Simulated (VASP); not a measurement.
# SnO2 in VASP: notebook, part 2 of 2

VASP 6.6.1.

**4. Single point, LDA**

This run uses another cell than the first one, of 11.86 Å³/atom.

INCAR

```
ALGO = Normal ; EDIFF = 1E-7
ENCUT = 520 ; ISIF = 2
ISMEAR = 0 ; KPAR = 4
LASPH = True ; LCHARG = True
LREAL = False ; LVHAR = True
LWAVE = False ; NBANDS = 64
NELM = 60 ; PREC = Accurate
SIGMA = 0.02
```

KPOINTS

```
k-points
0
Gamma
  6 6 6
```

POSCAR

```
SnO2
1.0
   -3.1904240030      3.3392222528      3.3392226050
    3.1904240030     -3.3392222528      3.3392226050
    3.2420786356      3.2851584988     -3.3932863647
Sn O
4 8
Direct
    0.9999963859      0.2499966949      0.7500000167
    0.0000036141      0.7500033051      0.2499999833
    0.5000000000      0.5000000000      0.5000000000
    0.5000000000      0.0000000000      0.0000000000
    0.1945049397      0.1945173939      0.5014943166
    0.6942356234      0.7508182485      0.9435436833
    0.1945048807      0.6945129748      1.0014898840
    0.3057675241      0.7491849053      0.5564563885
    0.6942324759      0.2508150947      0.4435436115
    0.3057643766      0.2491817515      0.0564563167
    0.8054951193      0.3054870252     -0.0014898840
    0.8054950603      0.8054826061      0.4985056834
```

Launch:

```sh
$ cat potpaw_LDA.64/Sn_d/POTCAR potpaw_LDA.64/O/POTCAR > POTCAR
$ mpirun -np 4 vasp_std > vasp.out
```

Wall time 6.2 min (4 MPI ranks of Oxide Virtual Turin-like, shared host); peak memory 0.7 GiB.

The run converged. Its results:

```yaml
Free_energy: -84.5432 eV
Pressure: 0.7 GPa
Largest_force: 0.019 eV/Å
Band_gap_on_the_k_mesh: 1.16 eV
```

Forces on the atoms (eV/Å):
```
Sn   0.000  0.000  0.000
Sn   0.000  0.000  0.000
Sn   0.000  0.000  0.000
Sn   0.000  0.000  0.000
O    0.002  0.002  0.019
O    0.000  0.018  0.002
O    0.002  0.002  0.019
O    0.000 -0.018 -0.002
O    0.000  0.018  0.002
O    0.000 -0.018 -0.002
O   -0.002 -0.002 -0.019
O   -0.002 -0.002 -0.019
```

Stress tensor (GPa, compression positive):
```
-0.83  0.09  0.82
 0.09  3.07  0.27
 0.82  0.27 -0.26
```

Levels at points of the mesh, in eV from the valence-band top:
```tsv
k point	band 49	band 50	band 51	band 52	band 53	band 54	band 55	band 56
(0.00, 0.00, 0.00)	-0.82	-0.78	-0.76	0.00	1.16	4.73	4.77	5.84
(0.50, 0.00, 0.00)	-0.71	-0.68	-0.65	-0.65	4.32	4.37	6.34	6.38
(0.00, 0.50, 0.00)	-0.83	-0.83	-0.55	-0.55	4.48	4.48	6.02	6.02
(0.50, 0.50, 0.00)	-0.89	-0.89	-0.52	-0.52	4.47	4.47	6.07	6.07
(0.00, 0.00, 0.50)	-0.89	-0.89	-0.52	-0.52	4.47	4.47	6.07	6.07
(0.50, 0.00, 0.50)	-0.81	-0.81	-0.52	-0.52	4.48	4.48	6.03	6.03
(0.00, 0.50, 0.50)	-0.70	-0.66	-0.63	-0.63	4.32	4.37	6.35	6.39
(0.50, 0.50, 0.50)	-1.34	-1.22	-0.93	-0.84	4.67	4.72	6.06	6.07
```

Caveat: spin-orbit coupling is left out, which moves the levels of the heavy elements.

**5. Single point, LDA**

This run uses another cell than the first one, of 11.86 Å³/atom.

INCAR

```
SYSTEM = SnO2
PREC = Accurate
ENCUT = 520
EDIFF = 1E-6
ISMEAR = 0
SIGMA = 0.02
LREAL = .FALSE.
LASPH = .TRUE.
NELM = 60
ALGO = Normal
ISIF = 2
LWAVE = .FALSE.
LCHARG = .TRUE.
LVHAR = .TRUE.
NBANDS = 64
KPAR = 4
```

KPOINTS

```
Automatic mesh
0
G
  6 6 6
  0 0 0
```

POSCAR

```
SnO2
1.0
   -3.1904240030      3.3392222528      3.3392226050
    3.1904240030     -3.3392222528      3.3392226050
    3.2162513193      3.3121903758     -3.3662544848
Sn O
4 8
Direct
    0.9999844470      0.2499844722      0.7499999995
    0.0000155530      0.7500155278      0.2500000005
    0.5000000000      0.5000000000      0.5000000000
    0.5000000000      0.0000000000      0.0000000000
    0.1941198177      0.1942385134      0.5006949762
    0.6940158577      0.7503360261      0.9437472564
    0.1941197226      0.6942174077      1.0006738867
    0.3060084455      0.7496883404      0.5562527665
    0.6939915545      0.2503116596      0.4437472335
    0.3059841423      0.2496639739      0.0562527436
    0.8058802774      0.3057825923     -0.0006738867
    0.8058801823      0.8057614866      0.4993050238
```

Launch:

```sh
$ cat potpaw_LDA.64/Sn_d/POTCAR potpaw_LDA.64/O/POTCAR > POTCAR
$ mpirun -np 4 vasp_std > vasp.out
```

It took 7.8 min on 4 MPI ranks of Oxide Virtual Turin-like, shared host; peak memory 0.7 GiB.

The run converged. Its results:

| Property | Result |
| --- | --- |
| Free energy | -84.5566 eV |
| Pressure | 0.9 GPa |
| Largest force | 0.022 eV/Å |
| Band gap on the k mesh | 1.18 eV |

Forces in eV/Å, atoms in the order of the input:
```
Sn   0.000  0.000  0.000
Sn   0.000  0.000  0.000
Sn   0.000  0.000  0.000
Sn   0.000  0.000  0.000
O    0.000  0.001  0.022
O    0.000  0.018  0.001
O    0.001  0.001  0.022
O    0.000 -0.018 -0.001
O    0.000  0.018  0.001
O    0.000 -0.018 -0.001
O   -0.001 -0.001 -0.022
O    0.000 -0.001 -0.022
```

Stress tensor (GPa, compression positive):
```
0.25 0.04 0.41
0.04 1.99 0.14
0.41 0.14 0.32
```

Levels at points of the mesh, in eV from the valence-band top:
```csv
k point,band 50,band 51,band 52,band 53,band 54,band 55
"(0.00, 0.00, 0.00)",-0.82,-0.78,0.00,1.18,4.73,4.75
"(0.50, 0.00, 0.00)",-0.70,-0.65,-0.65,4.34,4.36,6.35
"(0.00, 0.50, 0.00)",-0.85,-0.54,-0.54,4.49,4.49,6.05
"(0.50, 0.50, 0.00)",-0.88,-0.52,-0.52,4.48,4.48,6.07
"(0.00, 0.00, 0.50)",-0.88,-0.53,-0.53,4.48,4.48,6.07
"(0.50, 0.00, 0.50)",-0.84,-0.52,-0.52,4.49,4.49,6.05
"(0.00, 0.50, 0.50)",-0.69,-0.64,-0.64,4.34,4.36,6.35
"(0.50, 0.50, 0.50)",-1.26,-0.92,-0.88,4.71,4.73,6.07
```

Caveat: spin-orbit coupling is left out, which moves the levels of the heavy elements.

**6. Single point, LDA**

This run uses another cell than the first one, of 11.86 Å³/atom.

INCAR

```
SYSTEM = SnO2
PREC = Accurate
ENCUT = 520
EDIFF = 1E-7
ISMEAR = 0
SIGMA = 0.02
LREAL = .FALSE.
LASPH = .TRUE.
NELM = 100
ALGO = Normal
ISIF = 2
LWAVE = .FALSE.
LCHARG = .TRUE.
GGA = CA
LVHAR = .TRUE.
NBANDS = 64
KPAR = 4
```

KPOINTS is that of step 5.

POSCAR

```
SnO2
1.0
   -3.1904240030      3.3392222528      3.3392226050
    3.1904240030     -3.3392222528      3.3392226050
    3.1645966867      3.3662541298     -3.3121907251
Sn O
4 8
Direct
    0.9999851733      0.2499851263      0.7499999686
    0.0000148267      0.7500148737      0.2500000314
    0.5000000000      0.5000000000      0.5000000000
    0.5000000000      0.0000000000      0.0000000000
    0.1937190680      0.1936209396      0.4992559875
    0.6938288444      0.7496542571      0.9440980782
    0.1937191340      0.6936005303      0.9992356188
    0.3061948790      0.7503693829      0.5559019148
    0.6938051210      0.2496306171      0.4440980852
    0.3061711556      0.2503457429      0.0559019218
    0.8062808660      0.3063994697      0.0007643812
    0.8062809320      0.8063790604      0.5007440125
```

Potentials or basis: VASP PAW LDA potentials, release 64 (Sn_d, O).

Launch:

```sh
$ cat potpaw_LDA.64/Sn_d/POTCAR potpaw_LDA.64/O/POTCAR > POTCAR
$ mpirun -np 4 vasp_std > vasp.out
```

OUTCAR:

```text
SYSTEM = SnO2
   PREC = Accurate
   ENCUT = 520
   EDIFF = 1E-7
   ISMEAR = 0
   LREAL = .FALSE.
   LASPH = .TRUE.
   NELM = 100
   ISIF = 2
   GGA = CA

 ion  position               nearest neighbor table
   1  1.000  0.250  0.750-  11 2.05   5 2.05  10 2.05   9 2.05  12 2.05   7 2.05   2 3.18   2 3.18
                             4 3.69   3 3.69   3 3.70   4 3.70   3 3.71   4 3.71   4 3.71   3 3.71
   2  0.000  0.750  0.250-   7 2.05  12 2.05   6 2.05   8 2.05   5 2.05  11 2.05   1 3.18   1 3.18
                             4 3.69   3 3.69   3 3.70   4 3.70   3 3.71   4 3.71   4 3.71   3 3.71
   3  0.500  0.500  0.500-   5 2.04  12 2.04   9 2.05   8 2.05  10 2.05   6 2.05   4 3.18   4 3.18
                             2 3.69   1 3.69   1 3.70   2 3.70   1 3.71   2 3.71   2 3.71   1 3.71
   4  0.500  0.000  0.000-   7 2.04  11 2.04  10 2.05   6 2.05   8 2.05   9 2.05   3 3.18   3 3.18
                             1 3.69   2 3.69   2 3.70   1 3.70   1 3.71   2 3.71   2 3.71   1 3.71
   5  0.194  0.194  0.499-   3 2.04   1 2.05   2 2.05
   6  0.694  0.750  0.944-   2 2.05   4 2.05   3 2.05
   7  0.194  0.694  0.999-   4 2.04   2 2.05   1 2.05
   8  0.306  0.750  0.556-   2 2.05   3 2.05   4 2.05
   9  0.694  0.250  0.444-   1 2.05   3 2.05   4 2.05
  10  0.306  0.250  0.056-   1 2.05   4 2.05   3 2.05
  11  0.806  0.306  0.001-   4 2.04   1 2.05   2 2.05
  12  0.806  0.806  0.501-   3 2.04   2 2.05   1 2.05

  LATTYP: Found a triclinic cell.
 ALAT       =     5.6990892411
 B/A-ratio  =     1.6572577776
 C/A-ratio  =     1.8706084313
 COS(alpha) =     0.0006198978
 COS(beta)  =     0.4998896312
 COS(gamma) =     0.8301399467

  Lattice vectors:

 A1 = (  -3.1904240030,   3.3392222528,  -3.3392226050)
 A2 = (  -0.0258273163,   6.7054763826,  -6.6514133301)
 A3 = (  -9.5196173764,  -3.3932860068,  -3.3932863648)

Analysis of symmetry for initial positions (statically):
=====================================================================
 Subroutine PRICEL returns:
 Original cell was already a primitive cell.

 Routine SETGRP: Setting up the symmetry group for a
 triclinic supercell.

 Subroutine GETGRP returns: Found  2 space group operations
 (whereof  2 operations were pure point group operations)
 out of a pool of  2 trial point group operations.

The static configuration has the point symmetry S_2 .

Analysis of symmetry for dynamics (positions and initial velocities):
=====================================================================
 Subroutine PRICEL returns:
 Original cell was already a primitive cell.

 Routine SETGRP: Setting up the symmetry group for a
 triclinic supercell.

 Subroutine GETGRP returns: Found  2 space group operations
 (whereof  2 operations were pure point group operations)
 out of a pool of  2 trial point group operations.

The dynamic configuration has the point symmetry S_2 .

 Subroutine INISYM returns: Found  2 space group operations
 (whereof  2 operations are pure point group operations),
 and found     1 'primitive' translations

----------------------------------------------------------------------------------------

                                     Primitive cell

  volume of cell :     142.2981
[... 92 lines left out ...]
   number of dos      NEDOS =    301   number of ions     NIONS =     12
   total plane-waves  NPLWV =  74088
   dimension x,y,z NGX =    42 NGY =   42 NGZ =   42
   dimension x,y,z NGXF=    84 NGYF=   84 NGZF=   84
   ions per type =               4   8
   NGX,Y,Z   is equivalent  to a cutoff of  12.25, 12.25, 12.28 a.u.
   NGXF,Y,Z  is equivalent  to a cutoff of  24.50, 24.50, 24.56 a.u.
 SYSTEM =  SnO2
   PREC   = accura    normal or accurate (medium, high low for compatibility)
   ISTART =      0    job   : 0-new  1-cont  2-samecut
   ICHARG =      2    charge: 1-file 2-atom 10-const
   ISPIN  =      1    spin polarized calculation?
   LNONCOLLINEAR =      F non collinear calculations
   LSORBIT =      F    spin-orbit coupling
   LASPH  =      T    aspherical Exc in radial PAW
   ENCUT  =  520.0 eV  38.22 Ry    6.18 a.u.  10.60 10.60 10.57*2*pi/ulx,y,z
   NELM   =    100;   NELMIN=  2; NELMDL= -5     # of ELM steps
   EDIFF  = 0.1E-06   stopping-criterion for ELM
   LREAL  =      F    real-space projection
   EDIFFG = 0.1E-05   stopping-criterion for IOM
   NSW    =      0    number of steps for IOM
   IBRION =     -1    ionic relax: 0-MD 1-quasi-New 2-CG
   NFREE  =      0    steps in history (QN), initial steepest desc. (CG)
   ISIF   =      2    stress and relaxation
   ISYM   =      2    0-nonsym 1-usesym 2-fastsym
   POTIM  = 0.5000    time-step for ionic-motion
   TEBEG  =    0.0;   TEEND  =   0.0 temperature during run
   PSTRESS=    0.0 pullay stress
   NELECT =     104.0000    total number of electrons
   NUPDOWN=      -1.0000    fix difference up-down
   EMIN   =  10.00;   EMAX   =-10.00  energy-range for DOS
   EFERMI =   0.00;   METHOD = LEGACY
   ISMEAR =     0;   SIGMA  =   0.02  broadening in eV -4-tet -1-fermi 0-gaus
   EFERMI_NEDOS =   21; number of points for ismear=-14 and -15
   IALGO  =     38    algorithm
   IMIX   =      4    mixing-type and parameters
     AMIX     =   0.40;   BMIX     =  1.00
     AMIX_MAG =   1.60;   BMIX_MAG =  1.00
  volume/ion in A,a.u.               =      11.86        80.02
  Fermi-wavevector in a.u.,A,eV,Ry     =   1.474641  2.786667 29.586760  2.174565
  Thomas-Fermi vector in A             =   2.589387
   LORBIT       =      0    0 simple, 1 ext, 2 COOP (PROOUT), +10 PAW based schemes
   GGA     = CA    functional components
   LHFCALC =     F    Hartree Fock is set to
   AEXX    =    0.0000 exact exchange contribution
   IVDW    =     0    specifies the selected vdW correction
   LEPSILON=     F    determine dielectric tensor
   LRPA    =     F    only Hartree local field effects (RPA)
 non-spin polarized calculation
 Gauss-broadening in eV      SIGMA  =   0.02
  energy-cutoff  :      520.00
  volume of cell :      142.30
 maximum number of plane-waves:      3875
   NGX = 21   NGY = 21   NGZ = 21

 number of electron     104.0000009 magnetization

 Free energy of the ion-electron system (eV)
  ---------------------------------------------------
  ext. energy  EPLUGINS =         0.00000000
  ---------------------------------------------------
  free energy    TOTEN  =       -84.55369425 eV

  energy without entropy =      -84.55369425  energy(sigma->0) =      -84.55369425

 E-fermi :   6.0318     XC(G=0): -11.8288

 val. band max:        5.9335940281   @ k =   0.0000   0.0000   0.0000
 cond. band min:       7.1449897688   @ k =   0.0000   0.0000   0.0000
 fundamental gap:      1.2113957407
 Fermi energy:         6.0317517772

 k-point     1 :       0.0000    0.0000    0.0000
  band No.  band energies     occupation
      1     -15.0909      2.00000
      2     -14.8510      2.00000
      3     -14.8171      2.00000
      4     -14.3564      2.00000
      5     -14.3452      2.00000
      6     -14.3194      2.00000
[... 1597 lines left out ...]
     63      16.5281      0.00000
     64      16.6286      0.00000

 [... further k-points ...]

------------------------ aborting loop because EDIFF is reached ----------------------------------------

  FORCE on cell =-STRESS in cart. coord.  units (eV):
  Direction    XX          YY          ZZ          XY          YZ          ZX
  --------------------------------------------------------------------------------------
  -------------------------------------------------------------------------------------
  Total        2.2309159     -0.1407265      1.3467024     -0.0237487     -0.1371535     -0.3516034
  in kB       25.1185572     -1.5844817     15.1629300     -0.2673942     -1.5442531     -3.9588092
  external PRESSURE =      12.8990018 kB  Pullay stress =       0.0000000 kB

 VOLUME and BASIS-vectors are now :
 -----------------------------------------------------------------------------
  energy-cutoff  :      520.00
  volume of cell :      142.30
      direct lattice vectors                 reciprocal lattice vectors
    -3.190424003  3.339222253  3.339222605    -0.001268681  0.148523318  0.149735450
     3.190424003 -3.339222253  3.339222605     0.156718981 -0.000000000  0.149735450
     3.164596687  3.366254130 -3.312190725     0.156718981  0.149735466  0.000000000

 POSITION                                       TOTAL-FORCE (eV/Angst)
 -----------------------------------------------------------------------------------
     -0.01937      5.02911      1.68979         0.000015      0.000001      0.000372
      3.18397     -1.66285      1.67647        -0.000015     -0.000001     -0.000372
      1.58230      1.68313      1.68313         0.000000     -0.000000      0.000000
     -1.59521      1.66961      1.66961         0.000000     -0.000000      0.000000
      1.57963      1.68095     -0.36022        -0.000084     -0.001454      0.019337
      3.16580      2.99166      1.69308        -0.000111      0.024609     -0.001436
      4.75701      1.69447     -0.34670         0.000120     -0.001451      0.019359
      3.17631      0.38811      1.68685         0.000126     -0.024610      0.001422
     -0.01171      2.97814      1.67940        -0.000126      0.024610     -0.001422
     -0.00120      0.37459      1.67318         0.000111     -0.024609      0.001436
     -1.59241      1.67179      3.71296        -0.000120      0.001451     -0.019359
      1.58497      1.68530      3.72647         0.000084      0.001454     -0.019337
 -----------------------------------------------------------------------------------
    total drift:                                0.000000     -0.000000      0.000000

  FREE ENERGIE OF THE ION-ELECTRON SYSTEM (eV)
  ---------------------------------------------------
  free  energy   TOTEN  =       -84.5536942489 eV

  energy  without entropy=      -84.5536942489  energy(sigma->0) =      -84.55369425
```

Wall time 8.5 min (4 MPI ranks of Oxide Virtual Turin-like, shared host); peak memory 0.7 GiB.

What came out:

| Property | Result |
| --- | --- |
| Free energy | -84.5537 eV |
| Pressure | 1.3 GPa |
| Largest force | 0.025 eV/Å |
| Band gap on the k mesh | 1.21 eV |

Forces in eV/Å, atoms in the order of the input:
```
Sn   0.000  0.000  0.000
Sn   0.000  0.000  0.000
Sn   0.000  0.000  0.000
Sn   0.000  0.000  0.000
O    0.000 -0.001  0.019
O    0.000  0.025 -0.001
O    0.000 -0.001  0.019
O    0.000 -0.025  0.001
O    0.000  0.025 -0.001
O    0.000 -0.025  0.001
O    0.000  0.001 -0.019
O    0.000  0.001 -0.019
```

Caveat: spin-orbit coupling is left out, which moves the levels of the heavy elements.

**7. The runs side by side**

```tsv
cell	gap on the mesh (eV)	pressure (GPa)	largest force (eV/Å)
a = 5.585, b = 5.585, c = 5.715 Å, angles 111.0, 108.2, 108.3°, 12 atoms, atomic positions A	1.44	6.4	0.02
a = 5.756, b = 5.756, c = 5.693 Å, angles 112.4, 108.3, 108.3°, 12 atoms, atomic positions B	1.07	-1.3	0.02
a = 5.699, b = 5.699, c = 5.729 Å, angles 111.5, 109.1, 108.3°, 12 atoms, atomic positions C	1.16	0.7	0.02
a = 5.699, b = 5.699, c = 5.714 Å, angles 111.7, 108.7, 108.3°, 12 atoms, atomic positions D	1.18	0.9	0.02
a = 5.699, b = 5.699, c = 5.685 Å, angles 112.1, 107.8, 108.3°, 12 atoms, atomic positions E	1.21	1.3	0.02
```

Alike in all rows: task single point; level LDA; potentials or basis VASP PAW LDA potentials, release 64 (Sn_d, O); no spin polarisation; k mesh 6 × 6 × 6; cutoff (eV) 520; smearing gaussian 0.02 eV.

Caveats: spin-orbit coupling is left out, which moves the levels of the heavy elements; the stress differs along the axes, from 5 to 10 GPa (at least some runs).

Total energies depend on the potentials used, so only differences within one code and one set of settings carry meaning.
